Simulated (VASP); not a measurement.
# AcS2: single point with PBE

The system is AcS2.

```xyz
3
Lattice="0.0000 3.5024 3.5024 3.5024 0.0000 3.5024 3.5024 3.5024 0.0000" Properties=species:S:1:pos:R:3 pbc="T T T"
Ac    0.0000    0.0000    0.0000
S     1.7512    1.7512    1.7512
S     5.2536    5.2536    5.2536
```

```json
{
 "Program": "VASP 6.6.1",
 "Task": "single point",
 "Functional": "PBE",
 "Potentials or basis": "VASP PAW PBE potentials, release 64 (Ac, S)",
 "Cutoff": "500 eV",
 "k mesh": "8 × 8 × 8",
 "Occupations": "gaussian, width 0.05 eV",
 "Spin": "no spin polarisation",
 "Dipole correction": "no",
 "Further INCAR settings": "ALGO = Normal; EDIFF = 1e-06; NBANDS = 18"
}
```

* Pressure: 1.1 GPa
* Band gap on the k mesh: zero (an odd number of electrons rules out a gap without spin polarisation)

Levels at points of the mesh, in eV from the Fermi level:
| k point | band 8 | band 9 | band 10 | band 11 | band 12 | band 13 | band 14 | band 15 |
| --- | --- | --- | --- | --- | --- | --- | --- | --- |
| (0.00, 0.00, 0.00) | -2.77 | -2.77 | 0.05 | 0.05 | 0.05 | 3.70 | 3.70 | 4.91 |
| (0.50, 0.00, 0.00) | -2.09 | -1.49 | -1.12 | -0.68 | -0.68 | 4.54 | 4.54 | 5.27 |
| (0.50, 0.50, 0.00) | -1.52 | -1.52 | -0.32 | -0.32 | 0.30 | 3.49 | 5.57 | 5.65 |

It took 96 s on 1 thread of Intel Xeon 8259CL, with other jobs on the host, peak memory 0.2 GiB.

Caveat: spin-orbit coupling is left out, which moves the levels of the heavy elements; an odd number of electrons without spin polarisation forces a metal; a magnetic or distorted state may lie lower.
